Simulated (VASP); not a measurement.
Here is a VASP 6.6.1 calculation.

The input INCAR:

```
SYSTEM = NbP
PREC = Accurate
ENCUT = 520
EDIFF = 1E-6
ISMEAR = 0
SIGMA = 0.05
LREAL = .FALSE.
LASPH = .TRUE.
NELM = 80
ALGO = Normal
ISIF = 2
LWAVE = .FALSE.
LCHARG = .TRUE.
GGA = PE
LELF = .TRUE.
LVHAR = .TRUE.
NBANDS = 26
```

File KPOINTS:

```
regular mesh
0
G
  14 14 14
  0 0 0
```

POSCAR

```
NbP
1.0
   -1.7186272604      1.7186272604      5.9604666889
    1.7186272604     -1.7186272604      5.9604666889
    1.7186272604      1.7186272604     -5.9604666889
Nb P
2 2
Direct
    0.4996207962      0.4996207962      0.0000000000
    0.2496207962      0.7496207962      0.5000000000
    0.0830077738      0.0830077738      0.0000000000
    0.8330077738      0.3330077738      0.5000000000
```

Potentials or basis: VASP PAW PBE potentials, release 64 (Nb_sv, P).

Launch:

```console
$ cat potpaw_PBE.64/Nb_sv/POTCAR potpaw_PBE.64/P/POTCAR > POTCAR
$ mpirun -np 1 vasp_std > vasp.out
```

Question: Estimate the band gap on the k mesh.

Answer: Zero (bands 18 and 19 overlap by 0.15 eV).

Question: What does it give for the largest force?

Answer: 0.005 eV/Å.

Question: Predict the pressure.

Answer: -14.8 GPa.

Forces on the atoms (eV/Å):
```
Nb   0.000  0.000  0.005
Nb   0.000  0.000  0.005
P    0.000  0.000 -0.005
P    0.000  0.000 -0.005
```

Caveat: the cell stands under tension.

The PBE single point behind this (4 atoms in its input) took 13 min of wall time on one MPI rank of Intel Xeon Platinum 8259CL (Skylake/Cascade Lake). The host was shared, so the time is rough.
